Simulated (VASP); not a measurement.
Wanted: the native input for a VASP 6.6.1 run.

- Task: single point
- Functional: HSE06
- Potentials or basis: VASP PAW PBE potentials, release 64 (Pb_d, Te)
- Cutoff: 520 eV
- k mesh: 4 × 4 × 4
- Occupations: fermi-dirac, width 0.05 eV
- Spin: no spin polarisation
- Dipole correction: no
- Grid for exact exchange (PRECFOCK): Normal
- Further INCAR settings: ALGO = Normal; EDIFF = 1e-07; NBANDS = 17
- Share of exact exchange: 0.25
- Screening parameter: 0.2079 1/Å

Crystal: TePb.

```
CELL_PARAMETERS angstrom
4.00229 0.00000 0.00000
0.00000 4.00229 0.00000
0.00000 0.00000 4.00229
ATOMIC_POSITIONS crystal
Pb 0.00000 0.00000 0.00000
Te 0.50000 0.50000 0.50000
```

The input as run:

POSCAR

```
TePb
1.0
    4.0022870000      0.0000000000      0.0000000000
    0.0000000000      4.0022870000      0.0000000000
    0.0000000000      0.0000000000      4.0022870000
Pb Te
1 1
Direct
    0.0000000000      0.0000000000      0.0000000000
    0.5000000000      0.5000000000      0.5000000000
```

INCAR.step1

```
SYSTEM = TePb
PREC = Accurate ; ENCUT = 520
EDIFF = 1E-5 ; ISMEAR = -1
SIGMA = 0.05 ; LREAL = .False.
LASPH = .True. ; NELM = 60
ALGO = Normal ; ISIF = 2
LWAVE = .True. ; NBANDS = 17
GGA = PE
```

INCAR.step2

```
SYSTEM = TePb
PREC = Accurate ; ENCUT = 520
EDIFF = 1E-7 ; ISMEAR = -1
SIGMA = 0.05 ; LREAL = .False.
LASPH = .True. ; NELM = 60
ALGO = Normal ; ISIF = 2
LWAVE = .False. ; LCHARG = .True.
GGA = PE ; LHFCALC = .True.
HFSCREEN = 0.2079 ; PRECFOCK = Normal
LELF = .True. ; LVHAR = .True.
NBANDS = 17 ; ISTART = 1
```

KPOINTS

```
regular mesh
0
Gamma
  4 4 4
  0 0 0
```

Potentials or basis: VASP PAW PBE potentials, release 64 (Pb_d, Te).

Run with:

```console
$ cat potpaw_PBE.64/Pb_d/POTCAR potpaw_PBE.64/Te/POTCAR > POTCAR
$ cp INCAR.step1 INCAR
$ mpirun -np 1 vasp_std > vasp.out
$ cp INCAR.step2 INCAR
$ mpirun -np 1 vasp_std > vasp.out
```

Results of the run:

- Pressure: -0.5 GPa
- Band gap on the k mesh: zero (bands 10 and 11 overlap by 1.19 eV)

Caveat: the k points lie up to 0.39 Å⁻¹ apart, too coarse for converged energies and pressures of a metal; the PAW data sets were made with another functional, which shifts forces and pressure a little; spin-orbit coupling is left out, which moves the levels of the heavy elements.

Wall time 5.1 min on 1 thread of Intel(R) Xeon(R) 6975P-C (Granite Rapids), with other jobs on the host, peak memory 0.28 GiB.
